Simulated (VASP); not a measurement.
# MgO (P6_3/mmc) in VASP: a series of runs, part 2 of 2

VASP 6.6.1.

## (3) Single point, PBE

This run uses another cell than the first one, of 10.78 Å³/atom.

Input file INCAR:

```
ALGO = Normal
EDIFF = 1E-6
ENCUT = 600
GGA = PE
GGA_COMPAT = False
ISIF = 2
ISMEAR = 0
LASPH = True
LCHARG = False
LREAL = False
LWAVE = False
NBANDS = 16
NELM = 120
PREC = Accurate
SIGMA = 0.05
```

Input file KPOINTS:

```
k-points
0
Gamma
  9 9 6
```

Input file POSCAR:

```
MgO
1.0
    3.3449000000      0.0000000000      0.0000000000
   -1.6724500000      2.8967683731      0.0000000000
    0.0000000000      0.0000000000      4.4506000000
Mg O
2 2
Direct
    0.6666666667      0.3333333333      0.7500000000
    0.3333333333      0.6666666667      0.2500000000
    0.6666666667      0.3333333333      0.2500000000
    0.3333333333      0.6666666667      0.7500000000
```

Potentials or basis: VASP PAW PBE potentials, release 64 (Mg, O).

On the command line:

```bash
> cat potpaw_PBE.64/Mg/POTCAR potpaw_PBE.64/O/POTCAR > POTCAR
> mpirun -np 1 vasp_std > vasp.out
```

OUTCAR:

```text
EDIFF = 1E-6
   ENCUT = 600
   GGA = PE
   ISIF = 2
   ISMEAR = 0
   LASPH = True
   LREAL = False
   NELM = 120
   PREC = Accurate

 ion  position               nearest neighbor table
   1  0.667  0.333  0.750-   4 1.93   4 1.93   4 1.93   3 2.23   3 2.23   2 2.95   2 2.95   2 2.95
                             2 2.95   2 2.95   2 2.95
   2  0.333  0.667  0.250-   3 1.93   3 1.93   3 1.93   4 2.23   4 2.23   1 2.95   1 2.95   1 2.95
                             1 2.95   1 2.95   1 2.95
   3  0.667  0.333  0.250-   2 1.93   2 1.93   2 1.93   1 2.23   1 2.23
   4  0.333  0.667  0.750-   1 1.93   1 1.93   1 1.93   2 2.23   2 2.23

  LATTYP: Found a hexagonal cell.
 ALAT       =     3.3449000000
 C/A-ratio  =     1.3305629466

  Lattice vectors:

 A1 = (   3.3449000000,   0.0000000000,   0.0000000000)
 A2 = (  -1.6724500000,   2.8967683731,   0.0000000000)
 A3 = (   0.0000000000,   0.0000000000,   4.4506000000)

Analysis of symmetry for initial positions (statically):
=====================================================================
 Subroutine PRICEL returns:
 Original cell was already a primitive cell.
[... 173 lines left out ...]
  free energy    TOTEN  =       -23.46812411 eV

  energy without entropy =      -23.46812411  energy(sigma->0) =      -23.46812411

 E-fermi :   2.5593     XC(G=0): -10.1765

 val. band max:        2.2525353046   @ k =   0.0000   0.0000   0.0000
 cond. band min:       5.6941643827   @ k =   0.0000   0.0000   0.0000
 fundamental gap:      3.4416290781
 Fermi energy:         2.5593024235

 k-point     1 :       0.0000    0.0000    0.0000
  band No.  band energies     occupation
      1     -14.8590      2.00000
      2     -13.6081      2.00000
      3      -1.7398      2.00000
      4       0.5346      2.00000
      5       0.5346      2.00000
      6       1.2083      2.00000
[... 433 lines left out ...]
      3      -1.3564      2.00000
      4      -0.6769      2.00000
      5      -0.6769      2.00000
      6       0.6142      2.00000
[... 8 lines left out ...]
     15      15.7560      0.00000
     16      19.4585      0.00000

 [... further k-points ...]
[... 5 lines left out ...]
  --------------------------------------------------------------------------------------
  -------------------------------------------------------------------------------------
  Total        4.0483980      4.0483980     -0.7851033      0.0000000     -0.0000000      0.0000000
  in kB      150.4105556    150.4105556    -29.1690264      0.0000000     -0.0000000      0.0000000
  external PRESSURE =      90.5506950 kB  Pullay stress =       0.0000000 kB

 VOLUME and BASIS-vectors are now :
 -----------------------------------------------------------------------------
  energy-cutoff  :      600.00
  volume of cell :       43.12
      direct lattice vectors                 reciprocal lattice vectors
     3.344900000  0.000000000  0.000000000     0.298962600  0.172606137  0.000000000
    -1.672450000  2.896768373  0.000000000     0.000000000  0.345212275  0.000000000
     0.000000000  0.000000000  4.450600000     0.000000000  0.000000000  0.224688806

 POSITION                                       TOTAL-FORCE (eV/Angst)
 -----------------------------------------------------------------------------------
      1.67245      0.96559      3.33795        -0.000000     -0.000000      0.000000
     -0.00000      1.93118      1.11265         0.000000     -0.000000      0.000000
      1.67245      0.96559      1.11265         0.000000      0.000000      0.000000
     -0.00000      1.93118      3.33795        -0.000000     -0.000000      0.000000
 -----------------------------------------------------------------------------------
    total drift:                               -0.000000      0.000000     -0.000000

  FREE ENERGIE OF THE ION-ELECTRON SYSTEM (eV)
  ---------------------------------------------------
  free  energy   TOTEN  =       -23.4681241051 eV

  energy  without entropy=      -23.4681241051  energy(sigma->0) =      -23.46812411
```

OSZICAR:

```text
N       E                     dE             d eps       ncg     rms          rms(c)
DAV:   1     0.680903402931E+02    0.68090E+02   -0.82348E+03  1536   0.100E+03
DAV:   2    -0.232455628135E+02   -0.91336E+02   -0.83535E+02  2160   0.209E+02
DAV:   3    -0.275262477503E+02   -0.42807E+01   -0.42702E+01  1720   0.464E+01
DAV:   4    -0.275436032890E+02   -0.17356E-01   -0.17355E-01  1760   0.340E+00
DAV:   5    -0.275436881070E+02   -0.84818E-04   -0.84818E-04  1720   0.228E-01    0.114E+01
DAV:   6    -0.235174293222E+02    0.40263E+01   -0.10576E+01  1552   0.254E+01    0.355E+00
DAV:   7    -0.234797906217E+02    0.37639E-01   -0.14677E-01  1560   0.309E+00    0.213E+00
DAV:   8    -0.234696566395E+02    0.10134E-01   -0.83275E-02  1616   0.320E+00    0.481E-01
DAV:   9    -0.234673706049E+02    0.22860E-02   -0.39041E-03  1864   0.580E-01    0.130E-01
DAV:  10    -0.234681046632E+02   -0.73406E-03   -0.93361E-04  1544   0.202E-01    0.237E-02
DAV:  11    -0.234681241075E+02   -0.19444E-04   -0.18511E-05  1696   0.298E-02    0.139E-02
DAV:  12    -0.234681241051E+02    0.24293E-08   -0.51860E-06  1552   0.180E-02
   1 F= -.23468124E+02 E0= -.23468124E+02  d E =-.260532E-20
```

Wall time 34 s (1 thread of Intel Xeon 8259CL, shared host); peak memory 0.19 GiB.

Results:

- Free energy: -23.4681 eV
- Pressure: 9.1 GPa
- Band gap on the k mesh: 3.44 eV

Caveat: the stress differs along the axes, from -3 to 15 GPa.

## (4) Single point, PBE

This run uses another cell than the first one, of 10.95 Å³/atom.

Input file INCAR:

```
SYSTEM = MgO
PREC = Accurate
ENCUT = 600
EDIFF = 1E-6
ISMEAR = 0
SIGMA = 0.05
LREAL = .False.
LASPH = .True.
NELM = 120
ALGO = Normal
ISIF = 2
LWAVE = .False.
LCHARG = .True.
GGA = PE
LELF = .True.
LVHAR = .True.
NBANDS = 16
GGA_COMPAT = .False.
```

Input file KPOINTS:

```
regular mesh
0
Gamma
  9 9 6
  0 0 0
```

Input file POSCAR:

```
MgO
1.0
    3.5209170554      0.0000000000      0.0000000000
   -1.7604585277      3.0492036146      0.0000000000
    0.0000000000      0.0000000000      4.0797000000
Mg O
2 2
Direct
    0.6666666667      0.3333333333      0.7500000000
    0.3333333333      0.6666666667      0.2500000000
    0.6666666667      0.3333333333      0.2500000000
    0.3333333333      0.6666666667      0.7500000000
```

Potentials or basis: VASP PAW PBE potentials, release 64 (Mg, O).

On the command line:

```bash
> cat potpaw_PBE.64/Mg/POTCAR potpaw_PBE.64/O/POTCAR > POTCAR
> mpirun -np 1 vasp_std > vasp.out
```

OUTCAR:

```text
SYSTEM = MgO
   PREC = Accurate
   ENCUT = 600
   EDIFF = 1E-6
   ISMEAR = 0
   LREAL = .False.
   LASPH = .True.
   NELM = 120
   ISIF = 2
   GGA = PE

 ion  position               nearest neighbor table
   1  0.667  0.333  0.750-   4 2.03   4 2.03   4 2.03   3 2.04   3 2.04   2 2.88   2 2.88   2 2.88
                             2 2.88   2 2.88   2 2.88
   2  0.333  0.667  0.250-   3 2.03   3 2.03   3 2.03   4 2.04   4 2.04   1 2.88   1 2.88   1 2.88
                             1 2.88   1 2.88   1 2.88
   3  0.667  0.333  0.250-   2 2.03   2 2.03   2 2.03   1 2.04   1 2.04
   4  0.333  0.667  0.750-   1 2.03   1 2.03   1 2.03   2 2.04   2 2.04

  LATTYP: Found a hexagonal cell.
 ALAT       =     3.5209170554
 C/A-ratio  =     1.1587038081

  Lattice vectors:

 A1 = (   3.5209170554,   0.0000000000,   0.0000000000)
 A2 = (  -1.7604585277,   3.0492036146,   0.0000000000)
 A3 = (   0.0000000000,   0.0000000000,   4.0797000000)

Analysis of symmetry for initial positions (statically):
=====================================================================
 Subroutine PRICEL returns:
 Original cell was already a primitive cell.

 Routine SETGRP: Setting up the symmetry group for a
 hexagonal supercell.

 Subroutine GETGRP returns: Found 24 space group operations
 (whereof 12 operations were pure point group operations)
 out of a pool of 24 trial point group operations.

The static configuration has the point symmetry D_3d.
 The point group associated with its full space group is D_6h.

Analysis of symmetry for dynamics (positions and initial velocities):
=====================================================================
 Subroutine PRICEL returns:
 Original cell was already a primitive cell.

 Routine SETGRP: Setting up the symmetry group for a
 hexagonal supercell.

 Subroutine GETGRP returns: Found 24 space group operations
 (whereof 12 operations were pure point group operations)
 out of a pool of 24 trial point group operations.

The dynamic configuration has the point symmetry D_3d.
 The point group associated with its full space group is D_6h.

 Subroutine INISYM returns: Found 24 space group operations
 (whereof 12 operations are pure point group operations),
 and found     1 'primitive' translations

----------------------------------------------------------------------------------------

                                     Primitive cell

  volume of cell :      43.7996

  direct lattice vectors                    reciprocal lattice vectors
     3.520917055  0.000000000  0.000000000     0.284016915  0.163977242  0.000000000
    -1.760458528  3.049203615  0.000000000     0.000000000  0.327954485  0.000000000
     0.000000000  0.000000000  4.079700000     0.000000000  0.000000000  0.245116062

  length of vectors
     3.520917055  3.520917055  4.079700000     0.327954485  0.327954485  0.245116062

  position of ions in fractional coordinates (direct lattice)
     0.666666667  0.333333333  0.750000000
     0.333333333  0.666666667  0.250000000
     0.666666667  0.333333333  0.250000000
     0.333333333  0.666666667  0.750000000

  ion indices of the primitive-cell ions
   primitive index   ion index
                 1           1
                 2           2
                 3           3
                 4           4

----------------------------------------------------------------------------------------

 KPOINTS: regular mesh

Automatic generation of k-mesh.
 Grid dimensions read from file:
 generate k-points for:    9    9    6

 Generating k-lattice:

  Cartesian coordinates                     Fractional coordinates (reciprocal lattice)
     0.031557435  0.018219694  0.000000000     0.111111111 -0.000000000  0.000000000
     0.000000000  0.036439387  0.000000000     0.000000000  0.111111111  0.000000000
     0.000000000  0.000000000  0.040852677     0.000000000  0.000000000  0.166666667

  Length of vectors
     0.036439387  0.036439387  0.040852677

  Shift w.r.t. Gamma in fractional coordinates (k-lattice)
     0.000000000  0.000000000  0.000000000

 Subroutine IBZKPT returns following result:
 ===========================================

 Found     48 irreducible k-points:

 Following reciprocal coordinates:
            Coordinates               Weight
  0.000000  0.000000  0.000000      1.000000
  0.111111  0.000000  0.000000      6.000000
  0.222222 -0.000000  0.000000      6.000000
  0.333333  0.000000  0.000000      6.000000
  0.444444 -0.000000  0.000000      6.000000
  0.111111  0.111111  0.000000      6.000000
[... 16 lines left out ...]
  0.333333  0.222222  0.166667     24.000000
  0.333333  0.333333  0.166667      4.000000
 [... further k-points ...]
   k-points           NKPTS =     48   k-points in BZ     NKDIM =     48   number of bands    NBANDS=     16
   number of dos      NEDOS =    301   number of ions     NIONS =      4
   total plane-waves  NPLWV =  28224
   dimension x,y,z NGX =    28 NGY =   28 NGZ =   36
   dimension x,y,z NGXF=    56 NGYF=   56 NGZF=   72
   ions per type =               2   2
   NGX,Y,Z   is equivalent  to a cutoff of  13.22, 13.22, 14.67 a.u.
   NGXF,Y,Z  is equivalent  to a cutoff of  26.44, 26.44, 29.34 a.u.
 SYSTEM =  MgO
   PREC   = accura    normal or accurate (medium, high low for compatibility)
   ISTART =      0    job   : 0-new  1-cont  2-samecut
   ICHARG =      2    charge: 1-file 2-atom 10-const
   ISPIN  =      1    spin polarized calculation?
   LNONCOLLINEAR =      F non collinear calculations
   LSORBIT =      F    spin-orbit coupling
   LASPH  =      T    aspherical Exc in radial PAW
   ENCUT  =  600.0 eV  44.10 Ry    6.64 a.u.   7.03  7.03  8.15*2*pi/ulx,y,z
   NELM   =    120;   NELMIN=  2; NELMDL= -5     # of ELM steps
   EDIFF  = 0.1E-05   stopping-criterion for ELM
   LREAL  =      F    real-space projection
   EDIFFG = 0.1E-04   stopping-criterion for IOM
   NSW    =      0    number of steps for IOM
   IBRION =     -1    ionic relax: 0-MD 1-quasi-New 2-CG
   NFREE  =      0    steps in history (QN), initial steepest desc. (CG)
   ISIF   =      2    stress and relaxation
   ISYM   =      2    0-nonsym 1-usesym 2-fastsym
   POTIM  = 0.5000    time-step for ionic-motion
   TEBEG  =    0.0;   TEEND  =   0.0 temperature during run
   PSTRESS=    0.0 pullay stress
   NELECT =      16.0000    total number of electrons
   NUPDOWN=      -1.0000    fix difference up-down
   EMIN   =  10.00;   EMAX   =-10.00  energy-range for DOS
   EFERMI =   0.00;   METHOD = LEGACY
   ISMEAR =     0;   SIGMA  =   0.05  broadening in eV -4-tet -1-fermi 0-gaus
   EFERMI_NEDOS =   21; number of points for ismear=-14 and -15
   IALGO  =     38    algorithm
   IMIX   =      4    mixing-type and parameters
     AMIX     =   0.40;   BMIX     =  1.00
     AMIX_MAG =   1.60;   BMIX_MAG =  1.00
  volume/ion in A,a.u.               =      10.95        73.89
  Fermi-wavevector in a.u.,A,eV,Ry     =   1.170284  2.211516 18.634065  1.369565
  Thomas-Fermi vector in A             =   2.306745
   LORBIT       =      0    0 simple, 1 ext, 2 COOP (PROOUT), +10 PAW based schemes
   GGA     = PE    functional components
   LHFCALC =     F    Hartree Fock is set to
   AEXX    =    0.0000 exact exchange contribution
   IVDW    =     0    specifies the selected vdW correction
   LEPSILON=     F    determine dielectric tensor
   LRPA    =     F    only Hartree local field effects (RPA)
 non-spin polarized calculation
 Gauss-broadening in eV      SIGMA  =   0.05
  energy-cutoff  :      600.00
  volume of cell :       43.80
 maximum number of plane-waves:      1475
   NGX = 15   NGY = 15   NGZ = 17

 number of electron      15.9999992 magnetization

 Free energy of the ion-electron system (eV)
  ---------------------------------------------------
  ext. energy  EPLUGINS =         0.00000000
  ---------------------------------------------------
  free energy    TOTEN  =       -23.63164827 eV

  energy without entropy =      -23.63164827  energy(sigma->0) =      -23.63164827

 E-fermi :   2.1932     XC(G=0): -10.0804

 val. band max:        1.9708212597   @ k =   0.0000   0.0000   0.0000
 cond. band min:       5.4714938617   @ k =   0.0000   0.0000   0.0000
 fundamental gap:      3.5006726020
 Fermi energy:         2.1932110491

 k-point     1 :       0.0000    0.0000    0.0000
  band No.  band energies     occupation
      1     -14.9465      2.00000
      2     -13.4835      2.00000
      3      -1.5639      2.00000
      4       0.2203      2.00000
      5       0.2203      2.00000
      6       1.2485      2.00000
[... 433 lines left out ...]
      3      -1.5142      2.00000
      4      -0.8073      2.00000
      5      -0.8073      2.00000
      6       0.8620      2.00000
[... 8 lines left out ...]
     15      16.3956      0.00000
     16      18.5740      0.00000

 [... further k-points ...]
[... 5 lines left out ...]
  --------------------------------------------------------------------------------------
  -------------------------------------------------------------------------------------
  Total        0.6258024      0.6258024      2.8061626      0.0000000      0.0000000      0.0000000
  in kB       22.8916624     22.8916624    102.6485835      0.0000000      0.0000000      0.0000000
  external PRESSURE =      49.4773028 kB  Pullay stress =       0.0000000 kB

 VOLUME and BASIS-vectors are now :
 -----------------------------------------------------------------------------
  energy-cutoff  :      600.00
  volume of cell :       43.80
      direct lattice vectors                 reciprocal lattice vectors
     3.520917055  0.000000000  0.000000000     0.284016915  0.163977242  0.000000000
    -1.760458528  3.049203615  0.000000000     0.000000000  0.327954485  0.000000000
     0.000000000  0.000000000  4.079700000     0.000000000  0.000000000  0.245116062

 POSITION                                       TOTAL-FORCE (eV/Angst)
 -----------------------------------------------------------------------------------
      1.76046      1.01640      3.05978        -0.000000     -0.000000      0.000000
     -0.00000      2.03280      1.01992         0.000000      0.000000      0.000000
      1.76046      1.01640      1.01992        -0.000000     -0.000000      0.000000
     -0.00000      2.03280      3.05978         0.000000      0.000000      0.000000
 -----------------------------------------------------------------------------------
    total drift:                               -0.000000      0.000000     -0.000000

  FREE ENERGIE OF THE ION-ELECTRON SYSTEM (eV)
  ---------------------------------------------------
  free  energy   TOTEN  =       -23.6316482730 eV

  energy  without entropy=      -23.6316482730  energy(sigma->0) =      -23.63164827
```

Run time: 32 s. Hardware: 1 thread of Intel Xeon 8259CL, shared host; peak memory 0.19 GiB.

Results:

```yaml
Free_energy: -23.6316 eV
Pressure: 4.9 GPa
Band_gap_on_the_k_mesh: 3.50 eV
```

Caveat: the stress differs along the axes, from 2 to 10 GPa.

## (5) Overview

```tsv
cell	gap on the mesh (eV)	pressure (GPa)
a = 3.433, b = 3.433, c = 4.239 Å, angles 90.0, 90.0, 120.0°, 4 atoms	3.49	6.3
a = 3.345, b = 3.345, c = 4.451 Å, angles 90.0, 90.0, 120.0°, 4 atoms	3.44	9.1
a = 3.521, b = 3.521, c = 4.080 Å, angles 90.0, 90.0, 120.0°, 4 atoms	3.50	4.9
```

Alike in all rows: task single point; level PBE; potentials or basis VASP PAW PBE potentials, release 64 (Mg, O); no spin polarisation; k mesh 9 × 9 × 6; cutoff (eV) 600; smearing gaussian 0.05 eV.

Caveats: the cell stands under pressure (at least some runs); the stress differs along the axes, from -3 to 15 GPa (at least some runs); the stress differs along the axes, from 2 to 10 GPa (at least some runs).

Absolute energies hang on the potentials; compare differences alone.
